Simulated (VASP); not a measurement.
# Al10Cl in VASP: single point with PBE+D3(BJ)

Aim: the single point of Al10Cl with PBE+D3(BJ).

Program: VASP 6.6.1. These are calculated values, not measurements. Logs are shortened: lines on timing, memory, paths and dates and some standing lists are left out, and cuts for length are marked.

## Step 1: The cell of the first run

The cell holds a slab with vacuum, 22 atoms: a = 8.100 Å, b = 5.728 Å, c = 18.728 Å, α = 90.00°, β = 90.00°, γ = 90.00°.

## Step 2: Single point, PBE+D3(BJ)

The input, INCAR:

```
SYSTEM = Al10Cl
ALGO = Normal
EDIFF = 1E-6
ENCUT = 400
GGA = PE
GGA_COMPAT = .FALSE.
ISIF = 2
ISMEAR = -1
IVDW = 12
LASPH = .TRUE.
LCHARG = .TRUE.
LELF = .TRUE.
LREAL = .FALSE.
LVHAR = .TRUE.
LWAVE = .FALSE.
NBANDS = 54
NELM = 120
NELMDL = -8
PREC = Accurate
SIGMA = 0.15
```

The input, KPOINTS:

```
k-points
0
G
  2 3 1
  0 0 0
```

The input, POSCAR:

```
Al10Cl
1.0
    8.1000000000      0.0000000000      0.0000000000
    0.0000000000      5.7275650000      0.0000000000
    0.0000000000      0.0000000000     18.7275650000
Al Cl
20 2
Direct
    0.0000000000      0.0000000000      0.0533972249
    0.5000000000      0.0000000000      0.0533972249
    0.0000000000      0.5000030554      0.0533972249
    0.5000000000      0.5000030554      0.0533972249
    0.2500000000      0.2500015277      0.1298567112
    0.7500000000      0.2500015277      0.1298567112
    0.2500000000      0.7500045831      0.1298567112
    0.7500000000      0.7500045831      0.1298567112
    0.0111851852      0.0198513679      0.1925290341
    0.4683950617      0.0153119170      0.2045434097
    0.0069876543      0.5300856472      0.1969289654
    0.4967037037      0.4697284099      0.2048958314
    0.2692345679      0.2808348749      0.2920027243
    0.7501604938      0.2369593361      0.2725874934
    0.2665185185      0.7241297131      0.2842708062
    0.7353333333      0.6835714654      0.2801378610
    0.0183209877      0.0216846077      0.3456722751
    0.5139382716     -0.0075948505      0.3451436425
   -0.0087901235      0.5594873214      0.3551235839
    0.4733703704      0.4937176619      0.3860939743
   -0.0264197531      0.6393816570      0.4796405726
    0.4751851852      0.5607094813      0.4946985900
```

Potentials or basis: VASP PAW PBE potentials, release 64 (Al, Cl).

On the command line:

```
> cat potpaw_PBE.64/Al/POTCAR potpaw_PBE.64/Cl/POTCAR > POTCAR
> mpirun -np 1 vasp_std > vasp.out
```

OUTCAR:

```text
SYSTEM = Al10Cl
   EDIFF = 1E-6
   ENCUT = 400
   GGA = PE
   ISIF = 2
   ISMEAR = -1
   IVDW = 12
   LASPH = .TRUE.
   LREAL = .FALSE.
   NELM = 120
   NELMDL = -8
   PREC = Accurate
 IVDW          = 12

 ion  position               nearest neighbor table
   1  0.000  0.000  0.053-   9 2.61   3 2.86   8 2.86   7 2.86   6 2.86   5 2.86   3 2.86
   2  0.500  0.000  0.053-  10 2.84   4 2.86   8 2.86   7 2.86   6 2.86   5 2.86   4 2.86
   3  0.000  0.500  0.053-  11 2.69   1 2.86   6 2.86   7 2.86   8 2.86   5 2.86   1 2.86
   4  0.500  0.500  0.053-  12 2.84   2 2.86   6 2.86   7 2.86   8 2.86   5 2.86   2 2.86
   5  0.250  0.250  0.130-   9 2.62  10 2.63  12 2.75  11 2.83   7 2.86   2 2.86   3 2.86   4 2.86
                             1 2.86   7 2.86  13 3.05
   6  0.750  0.250  0.130-  14 2.67   9 2.76  12 2.79   8 2.86   1 2.86   2 2.86   3 2.86   4 2.86
                             8 2.86  11 2.91  10 2.99
   7  0.250  0.750  0.130-  11 2.65  10 2.72   9 2.74   5 2.86   1 2.86   2 2.86   3 2.86   4 2.86
                             5 2.86  15 2.90  12 2.92
   8  0.750  0.750  0.130-  11 2.74  16 2.84   6 2.86   2 2.86   1 2.86   4 2.86   3 2.86   6 2.86
                             9 2.87  12 2.96  10 3.08
   9  0.011  0.020  0.193-   1 2.61   5 2.62   7 2.74   6 2.76  11 2.81  17 2.87   8 2.87  14 2.87
                            11 2.92  13 3.17  15 3.18
  10  0.468  0.015  0.205-  12 2.61   5 2.63  18 2.66   7 2.72  13 2.76  15 2.77   2 2.84  14 2.91
                             6 2.99   8 3.08  12 3.13  16 3.21
  11  0.007  0.530  0.197-   7 2.65   3 2.69   8 2.74   9 2.81   5 2.83  16 2.84  15 2.89   6 2.91
                             9 2.92  19 2.97  14 3.03  13 3.12
  12  0.497  0.470  0.205-  10 2.61  16 2.69  13 2.69   5 2.75  14 2.76   6 2.79  15 2.79   4 2.84
                             7 2.92   8 2.96  10 3.13
  13  0.269  0.281  0.292-  15 2.54  12 2.69  20 2.71  17 2.71  10 2.76  18 2.77  19 3.00   5 3.05
                            11 3.12   9 3.17  15 3.19
  14  0.750  0.237  0.273-  16 2.56   6 2.67  18 2.73  12 2.76  17 2.85   9 2.87  10 2.91  11 3.03
                            19 3.10  16 3.17
  15  0.267  0.724  0.284-  13 2.54  19 2.76  18 2.77  10 2.77  12 2.79  20 2.86  17 2.88  11 2.89
                             7 2.90   9 3.18  13 3.19
  16  0.735  0.684  0.280-  14 2.56  19 2.60  12 2.69  18 2.80  11 2.84   8 2.84  20 3.10  14 3.17
                            10 3.21  17 3.24
  17  0.018  0.022  0.346-  19 2.66  13 2.71  14 2.85   9 2.87  15 2.88  19 3.09  16 3.24
  18  0.514  0.992  0.345-  10 2.66  14 2.73  13 2.77  15 2.77  16 2.80  20 2.98  20 2.99
  19  0.991  0.559  0.355-  21 2.38  16 2.60  17 2.66  15 2.76  11 2.97  13 3.00  17 3.09  14 3.10

  20  0.473  0.494  0.386-  22 2.07  13 2.71  15 2.86  18 2.98  18 2.99  16 3.10
  21  0.974  0.639  0.480-  19 2.38
  22  0.475  0.561  0.495-  20 2.07

  LATTYP: Found a simple orthorhombic cell.
 ALAT       =     5.7275650000
 B/A-ratio  =     1.4142135445
 C/A-ratio  =     3.2697254418

  Lattice vectors:

 A1 = (   0.0000000000,  -5.7275650000,   0.0000000000)
 A2 = (   8.1000000000,   0.0000000000,   0.0000000000)
 A3 = (   0.0000000000,   0.0000000000,  18.7275650000)

Analysis of symmetry for initial positions (statically):
=====================================================================
 Subroutine PRICEL returns:
 Original cell was already a primitive cell.

 Routine SETGRP: Setting up the symmetry group for a
 simple orthorhombic supercell.

 Subroutine GETGRP returns: Found  1 space group operations
 (whereof  1 operations were pure point group operations)
 out of a pool of  8 trial point group operations.

The static configuration has the point symmetry C_1 .

Analysis of symmetry for dynamics (positions and initial velocities):
=====================================================================
 Subroutine PRICEL returns:
 Original cell was already a primitive cell.

 Routine SETGRP: Setting up the symmetry group for a
 simple orthorhombic supercell.

 Subroutine GETGRP returns: Found  1 space group operations
 (whereof  1 operations were pure point group operations)
 out of a pool of  8 trial point group operations.

The dynamic configuration has the point symmetry C_1 .

 Subroutine INISYM returns: Found  1 space group operations
 (whereof  1 operations are pure point group operations),
 and found     1 'primitive' translations

----------------------------------------------------------------------------------------

                                     Primitive cell

  volume of cell :     868.8331

  direct lattice vectors                    reciprocal lattice vectors
     8.100000000  0.000000000  0.000000000     0.123456790  0.000000000  0.000000000
     0.000000000  5.727565000  0.000000000     0.000000000  0.174594265  0.000000000
     0.000000000  0.000000000 18.727565000     0.000000000  0.000000000  0.053397225

  length of vectors
     8.100000000  5.727565000 18.727565000     0.123456790  0.174594265  0.053397225

  position of ions in fractional coordinates (direct lattice)
     0.000000000  0.000000000  0.053397225
     0.500000000  0.000000000  0.053397225
     0.000000000  0.500003055  0.053397225
     0.500000000  0.500003055  0.053397225
     0.250000000  0.250001528  0.129856711
     0.750000000  0.250001528  0.129856711
[... 14 lines left out ...]
     0.973580247  0.639381657  0.479640573
     0.475185185  0.560709481  0.494698590

  ion indices of the primitive-cell ions
   primitive index   ion index
                 1           1
                 2           2
                 3           3
                 4           4
                 5           5
                 6           6
[... 14 lines left out ...]
                21          21
                22          22

----------------------------------------------------------------------------------------

 KPOINTS: k-points

Automatic generation of k-mesh.
 Grid dimensions read from file:
 generate k-points for:    2    3    1

 Generating k-lattice:

  Cartesian coordinates                     Fractional coordinates (reciprocal lattice)
     0.061728395  0.000000000  0.000000000     0.500000000  0.000000000  0.000000000
     0.000000000  0.058198088  0.000000000     0.000000000  0.333333333  0.000000000
     0.000000000  0.000000000  0.053397225     0.000000000  0.000000000  1.000000000

  Length of vectors
     0.061728395  0.058198088  0.053397225

  Shift w.r.t. Gamma in fractional coordinates (k-lattice)
     0.000000000  0.000000000  0.000000000

 Subroutine IBZKPT returns following result:
 ===========================================

 Found      4 irreducible k-points:

 Following reciprocal coordinates:
            Coordinates               Weight
  0.000000  0.000000  0.000000      1.000000
  0.500000  0.000000  0.000000      1.000000
  0.000000  0.333333  0.000000      2.000000
  0.500000  0.333333  0.000000      2.000000
   k-points           NKPTS =      4   k-points in BZ     NKDIM =      4   number of bands    NBANDS=     54
   number of dos      NEDOS =    301   number of ions     NIONS =     22
   total plane-waves  NPLWV = 272160
   dimension x,y,z NGX =    54 NGY =   40 NGZ =  126
   dimension x,y,z NGXF=   108 NGYF=   80 NGZF=  252
   ions per type =              20   2
   NGX,Y,Z   is equivalent  to a cutoff of  11.08, 11.61, 11.19 a.u.
   NGXF,Y,Z  is equivalent  to a cutoff of  22.17, 23.22, 22.37 a.u.
 SYSTEM =  Al10Cl
   PREC   = accura    normal or accurate (medium, high low for compatibility)
   ISTART =      0    job   : 0-new  1-cont  2-samecut
   ICHARG =      2    charge: 1-file 2-atom 10-const
   ISPIN  =      1    spin polarized calculation?
   LNONCOLLINEAR =      F non collinear calculations
   LSORBIT =      F    spin-orbit coupling
   LASPH  =      T    aspherical Exc in radial PAW
   ENCUT  =  400.0 eV  29.40 Ry    5.42 a.u.  13.21  9.34 30.54*2*pi/ulx,y,z
   NELM   =    120;   NELMIN=  2; NELMDL= -8     # of ELM steps
   EDIFF  = 0.1E-05   stopping-criterion for ELM
   LREAL  =      F    real-space projection
   EDIFFG = 0.1E-04   stopping-criterion for IOM
   NSW    =      0    number of steps for IOM
   IBRION =     -1    ionic relax: 0-MD 1-quasi-New 2-CG
   NFREE  =      0    steps in history (QN), initial steepest desc. (CG)
   ISIF   =      2    stress and relaxation
   ISYM   =      2    0-nonsym 1-usesym 2-fastsym
   POTIM  = 0.5000    time-step for ionic-motion
   TEBEG  =    0.0;   TEEND  =   0.0 temperature during run
   PSTRESS=    0.0 pullay stress
   NELECT =      74.0000    total number of electrons
   NUPDOWN=      -1.0000    fix difference up-down
   EMIN   =  10.00;   EMAX   =-10.00  energy-range for DOS
   EFERMI =   0.00;   METHOD = LEGACY
   ISMEAR =    -1;   SIGMA  =   0.15  broadening in eV -4-tet -1-fermi 0-gaus
   EFERMI_NEDOS =   21; number of points for ismear=-14 and -15
   IALGO  =     38    algorithm
   IMIX   =      4    mixing-type and parameters
     AMIX     =   0.40;   BMIX     =  1.00
     AMIX_MAG =   1.60;   BMIX_MAG =  1.00
  volume/ion in A,a.u.               =      39.49       266.51
  Fermi-wavevector in a.u.,A,eV,Ry     =   0.720289  1.361148  7.058918  0.518816
  Thomas-Fermi vector in A             =   1.809703
   LORBIT       =      0    0 simple, 1 ext, 2 COOP (PROOUT), +10 PAW based schemes
   GGA     = PE    functional components
   LHFCALC =     F    Hartree Fock is set to
   AEXX    =    0.0000 exact exchange contribution
   IVDW    =    12    specifies the selected vdW correction
   LEPSILON=     F    determine dielectric tensor
   LRPA    =     F    only Hartree local field effects (RPA)
 non-spin polarized calculation
  energy-cutoff  :      400.00
  volume of cell :      868.83
 maximum number of plane-waves:     15813
 NGX is ok and might be reduce to    54
   NGX = 27   NGY = 19   NGZ = 61

 number of electron      73.9999999 magnetization

 Free energy of the ion-electron system (eV)
  ---------------------------------------------------
  ext. energy  EPLUGINS =         0.00000000
  ---------------------------------------------------
  free energy    TOTEN  =       -76.22482292 eV

  energy without entropy =      -75.62902160  energy(sigma->0) =      -75.92692226

 E-fermi :   0.4724     XC(G=0):  -5.4350

 val. band max:        0.4471763787   @ k =   0.0000   0.3333   0.0000
 cond. band min:       0.4829422410   @ k =   0.0000   0.0000   0.0000
 fundamental gap:      0.0357658624
 Fermi energy:         0.4723959624

 k-point     1 :       0.0000    0.0000    0.0000
  band No.  band energies     occupation
      1     -15.0675      2.00000
      2     -14.0812      2.00000
      3      -9.9033      2.00000
      4      -8.2240      2.00000
      5      -7.7160      2.00000
      6      -7.5826      2.00000
[... 41 lines left out ...]
     48       2.4064      0.00001
     49       2.7317      0.00000

 k-point     2 :       0.5000    0.0000    0.0000
  band No.  band energies     occupation
      1     -15.0667      2.00000
      2     -14.0825      2.00000
      3      -9.4419      2.00000
      4      -9.2506      2.00000
      5      -7.7296      2.00000
      6      -7.4757      2.00000
[... 41 lines left out ...]
     48       2.6821      0.00000
     49       2.8434      0.00000

 k-point     3 :       0.0000    0.3333    0.0000
  band No.  band energies     occupation
      1     -15.0660      2.00000
      2     -14.0792      2.00000
      3      -9.4140      2.00000
      4      -7.9707      2.00000
      5      -7.7217      2.00000
      6      -7.2058      2.00000
[... 41 lines left out ...]
     48       2.5558      0.00000
     49       2.6350      0.00000

 k-point     4 :       0.5000    0.3333    0.0000
  band No.  band energies     occupation
      1     -15.0652      2.00000
      2     -14.0805      2.00000
      3      -8.9564      2.00000
      4      -8.7703      2.00000
      5      -7.4867      2.00000
      6      -7.3034      2.00000
[... 41 lines left out ...]
     48       2.9267      0.00000
     49       3.1214      0.00000
 [bands above 49 left out]

------------------------ aborting loop because EDIFF is reached ----------------------------------------

 Edisp (eV)   -4.86796

 E8    (eV) :    -2.2362

  FORCE on cell =-STRESS in cart. coord.  units (eV):
  Direction    XX          YY          ZZ          XY          YZ          ZX
  --------------------------------------------------------------------------------------
  -------------------------------------------------------------------------------------
  Total      -2.38410    -8.35252    -7.41335     0.41707    -1.58010     0.58159
  in kB      -4.39641   -15.40252   -13.67064     0.76910    -2.91379     1.07249
  external pressure =      -11.16 kB  Pullay stress =        0.00 kB

 VOLUME and BASIS-vectors are now :
 -----------------------------------------------------------------------------
  energy-cutoff  :      400.00
  volume of cell :      868.83
      direct lattice vectors                 reciprocal lattice vectors
     8.100000000  0.000000000  0.000000000     0.123456790  0.000000000  0.000000000
     0.000000000  5.727565000  0.000000000     0.000000000  0.174594265  0.000000000
     0.000000000  0.000000000 18.727565000     0.000000000  0.000000000  0.053397225

 POSITION                                       TOTAL-FORCE (eV/Angst)
 -----------------------------------------------------------------------------------
      0.00000      0.00000      1.00000         0.010328      0.011996     -0.114753
      4.05000      0.00000      1.00000         0.008409     -0.108640      0.541523
      0.00000      2.86380      1.00000         0.010167     -0.077965      0.091383
      4.05000      2.86380      1.00000        -0.001647      0.020991      0.435029
      2.02500      1.43190      2.43190        -0.140318      0.293856     -0.507768
      6.07500      1.43190      2.43190        -0.076596     -0.073255     -0.384365
[... 14 lines left out ...]
      7.88600      3.66210      8.98250         0.099149     -0.309874     -1.469920
      3.84900      3.21150      9.26450         0.007042     -0.004763      0.669970
 -----------------------------------------------------------------------------------
    total drift:                               -0.000127      0.000290     -0.000208

  FREE ENERGIE OF THE ION-ELECTRON SYSTEM (eV)
  ---------------------------------------------------
  free  energy   TOTEN  =       -81.0927808329 eV

  energy  without entropy=      -80.4969795189  energy(sigma->0) =      -80.79488018
```

It took 9.1 min on 1 thread of Intel Xeon 8481C, shared host; peak memory 0.62 GiB.

Results:

```
Free energy                : -81.0928 eV
Largest force              : 1.505 eV/Å
Band gap on the k mesh     : zero (bands 37 and 38 overlap by 0.41 eV)
Dispersion energy per atom : -0.221 eV
```

Forces on the atoms (eV/Å):
```
Al   0.010  0.012 -0.115
Al   0.008 -0.109  0.542
Al   0.010 -0.078  0.091
Al  -0.002  0.021  0.435
Al  -0.140  0.294 -0.508
Al  -0.077 -0.073 -0.384
Al   0.331  0.048 -0.306
Al  -0.335  0.252  0.094
Al  -0.299 -0.027  1.185
Al   0.882 -0.943 -0.292
Al  -0.178 -0.478  0.725
Al   0.155  0.914 -0.336
Al  -0.793 -0.741 -0.098
Al   0.475 -0.692  0.374
Al  -0.217  0.964 -0.105
Al  -0.210  1.231 -0.177
Al  -0.288  0.366 -0.504
Al  -0.011 -0.065  0.188
Al   0.224 -0.603  1.250
Al   0.347  0.022 -1.260
Cl   0.099 -0.310 -1.470
Cl   0.007 -0.005  0.670
```

Caveat: the k points lie up to 0.39 Å⁻¹ apart; the atoms stand as in a frame of molecular dynamics; there is no dipole correction, which matters where the two faces differ.

The gap in the log of VASP goes by the Fermi energy; the results here count the filled bands.